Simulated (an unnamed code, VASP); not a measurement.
Two plane-wave programs on As

```
As
1.0
     2.55855   -5.45686    0.00000
     2.55855    5.45686    0.00000
     0.00000    0.00000    3.63653
As
6
Direct
  0.10192 0.32163 0.50000
  0.89808 0.67837 0.50000
  0.32163 0.10192 0.50000
  0.67837 0.89808 0.50000
  0.00000 0.50000 0.00000
  0.50000 0.00000 0.00000
```

Alike in both runs: task relaxation of cell and atoms; functional PBE; k mesh 4 × 4 × 6; occupations gaussian, width 0.1 eV; no spin polarisation.

|  | VASP | unnamed code |
| --- | --- | --- |
| version | VASP 6.6.1 | unnamed code |
| potentials or method | VASP PAW PBE potentials, release 64 (As), cutoff 600 eV | scalar-relativistic, plane waves, PAW |
| valence electrons in the cell | 30 | 90 |

|  | VASP | unnamed code | unnamed code less VASP |
| --- | --- | --- | --- |
| gap on the k mesh at the Fermi level, each at its own relaxed structure (eV) | none | none | - |
| relaxed volume (Å³/atom) | 22.50 | 22.51 | +0.015 |
| relaxed length of the cell vector where the two differ most in proportion (Å) | 3.892 | 3.906 | +0.0137 |

A gap of «none» marks a metal or a gap that the smearing closes. VASP's potentials hold 30 valence electrons a cell and the unnamed code's 90, so a difference there can come from the potentials and not from the codes.

Noted on VASP's run: the volume moved by over 15 %.

How long it took:

- unnamed code: 91 s of wall time on 1 thread of an Arm Neoverse V2, started by `dft run input.yaml --threads 1 --pin off --max-ram 2560MiB --backend cpu --events-out ev --progress --plain --runs-dir out`.

Each time is that of a single run on a shared host, so it is rough. The unnamed code's time covers its whole relaxation, of 10 steps. The unnamed code was a development build.
